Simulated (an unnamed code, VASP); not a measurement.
TaF4: VASP beside the unnamed code

```
Ta F
1.0
    -2.05628    2.05628    4.23911
     2.05628   -2.05628    4.23911
     2.05628    2.05628   -4.23911
Ta F
1 4
Direct
  0.00000 0.00000 0.00000
  0.77691 0.77691 0.00000
  0.50000 0.00000 0.50000
  0.00000 0.50000 0.50000
  0.22309 0.22309 0.00000
```

Change from the starting cell: species swapped into the SnF4 type (I4/mmm, No. 139).

Alike in both runs: functional PBE; k mesh 4 × 4 × 4; occupations gaussian, width 0.15 eV; no spin polarisation.

The unnamed code relaxed the structure, and its values are those at the end. VASP's run is a single point on that final structure, the one shown.

```csv
,VASP,unnamed code
version,VASP 6.6.1,unnamed code
potentials or method,"VASP PAW PBE potentials, release 64 (Ta_sv_GW, F)","scalar-relativistic, plane waves, PAW"
plane-wave cutoff (eV),700,420
valence electrons in the cell,41,41
```

|  | VASP | unnamed code | unnamed code less VASP |
| --- | --- | --- | --- |
| gap on the k mesh at the Fermi level (eV) | none | none | - |
| pressure (GPa) | 0.3 | 0.4 | +0.12 |
| rms of the force components (eV/Å) | 0.043 | 0.004 | -0.0389 |

A gap of «none» marks a metal or a gap that the smearing closes. With one functional, cell and mesh, what is left measures potentials, basis and numerics.

The k mesh is coarse, so the values compare programs but aren't converged. Spin-orbit coupling is off throughout.

Run times:

- unnamed code: 16 s of wall time on 1 thread of an Arm Neoverse V2, started by `dft run input.yaml --threads 1 --pin off --max-ram 2560MiB --backend cpu --events-out ev --progress --plain --runs-dir out`.

Each run was timed once on a host shared with other jobs, which can slow it. The unnamed code's time covers its whole relaxation, of 11 steps. The unnamed code was a development build. These times show the scale of the cost.
